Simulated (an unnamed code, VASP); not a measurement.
**CuAu3 in VASP and in the unnamed code**

Contents of INCAR:

```
SYSTEM = CuAu3
PREC     = Accurate       ! precision mode
ENCUT    = 520            ! plane-wave cutoff, eV
EDIFF    = 1E-7           ! SCF threshold, eV
ISMEAR   = -1             ! smearing method
SIGMA    = 0.05           ! smearing width, eV
LREAL    = .False.        ! projectors in reciprocal space
LASPH    = .True.         ! aspherical terms in the spheres
NELM     = 80             ! most SCF steps
ALGO     = Fast           ! electronic algorithm
ISIF     = 2              ! what is computed and relaxed
LWAVE    = .False.        ! write WAVECAR
LCHARG   = .False.        ! write CHGCAR
GGA      = PS             ! functional
NBANDS   = 30             ! bands
```

KPOINTS

```
regular mesh
0
Gamma
  9 9 9
  0 0 0
```

POSCAR

```
CuAu3
1.0
   -1.9637240967      1.9637240967      4.0269290230
    1.9637240967     -1.9637240967      4.0269290230
    1.9637240967      1.9637240967     -4.0269290230
Au Cu
3 1
Direct
    0.5000000000      0.5000000000      0.0000000000
    0.2500000000      0.7500000000      0.5000000000
    0.7500000000      0.2500000000      0.5000000000
    0.0000000000      0.0000000000      0.0000000000
```

Contents of input.yaml:

```yaml
crystal:
  lattice:
    - [-1.9637240967, 1.9637240967, 4.026929023]
    - [1.9637240967, -1.9637240967, 4.026929023]
    - [1.9637240967, 1.9637240967, -4.026929023]
  atoms:
    - { symbol: Au, position: [0.5, 0.5, 0.0] }
    - { symbol: Au, position: [0.25, 0.75, 0.5] }
    - { symbol: Au, position: [0.75, 0.25, 0.5] }
    - { symbol: Cu, position: [0.0, 0.0, 0.0] }
kpoints:
  mp_grid: { grid: [9, 9, 9] }
scf:
  occupations: { method: fermi_dirac, width: 0.05 }
hamiltonian:
  xc: pbesol
  pseudopotentials: { kind: all_electron, lapw: { basis_error: 0.001 } }
output:
  forces: true
  stress: true
  eigenvalues: true
```

Change from the starting cell: volume scaled by 0.96.

Alike in both runs: task single point; functional PBEsol; k mesh 9 × 9 × 9; occupations fermi-dirac, width 0.05 eV; no spin polarisation.

|  | VASP | unnamed code |
| --- | --- | --- |
| version | VASP 6.6.1 | unnamed code |
| potentials or method | VASP PAW PBE potentials, release 64 (Au, Cu), cutoff 520 eV | all-electron LAPW, scalar-relativistic |

The unnamed code gave:

| Quantity | Value |
| --- | --- |
| gap on the k mesh at the Fermi level (eV) | none |
| pressure (GPa) | 2.2 |
| traceless stress, the component that is largest in VASP (GPa) | -0.22 |

Problem. What did VASP give for the same quantities?

Solution. gap on the k mesh at the Fermi level (eV): none; pressure (GPa): 2.1; traceless stress, the component that is largest in VASP (GPa): -0.21.

VASP's potentials were made for PBE, not for PBEsol. A gap of «none» marks a metal or a gap that the smearing closes. The unnamed code ran all-electron here, and VASP with PAW potentials.

Neither program's run includes spin-orbit coupling.

Run times:

|  | VASP | unnamed code |
| --- | --- | --- |
| wall time | not given | 160 s |
| run on | 1 core | 2 threads |
| processor | Intel Xeon Platinum 8259CL (Skylake/Cascade Lake) | Intel Xeon at 2.5 GHz (Skylake/Cascade Lake) |
| launch command | `mpirun -np 1 vasp_std > vasp.out` | `dft run input.yaml --threads 2 --pin off --max-ram 8192MiB --backend cpu --events-out ev --progress --plain --runs-dir out` |

Each time is that of a single run on a shared host, so it is rough. A time includes anything else that the run computed. The unnamed code was a development build. These times show the scale of the cost.
